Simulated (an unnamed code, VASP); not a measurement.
## Two plane-wave programs on Pb

```
CELL_PARAMETERS angstrom
3.67228 0.00000 0.00000
-1.83614 3.18029 0.00000
0.00000 0.00000 11.63284
ATOMIC_POSITIONS crystal
Pb 0.00000 0.00000 0.00000
Pb 0.33333 0.66667 0.25000
Pb 0.00000 0.00000 0.50000
Pb 0.66667 0.33333 0.75000
```

Alike in both runs: task single point; functional PBE; k mesh 15 × 15 × 4; occupations gaussian, width 0.1 eV; no spin polarisation.

```csv
,VASP,unnamed code
version,VASP 6.6.1,unnamed code
potentials or method,"VASP PAW PBE potentials, release 64 (Pb_d)","scalar-relativistic, plane waves, PAW"
plane-wave cutoff (eV),520,420
valence electrons in the cell,56,56
```

```tsv
	VASP	unnamed code	unnamed code less VASP
gap on the k mesh at the Fermi level (eV)	none	none	-
pressure (GPa)	-2.1	-2.1	+0.04
traceless stress, the component that is largest in VASP (GPa)	0.80	0.80	+0.005
```

A gap of «none» marks a metal or a gap that the smearing closes.

Spin-orbit coupling is off throughout.

Time and hardware:

- unnamed code: 32 s of wall time on 1 thread (processor not recorded), started by `dft run input.yaml --threads 1 --pin off --max-ram 1331MiB --backend cpu --events-out ev --progress --plain --runs-dir out`.

Each time is that of a single run on a shared host, so it is rough. A time includes anything else that the run computed. The unnamed code was a development build.
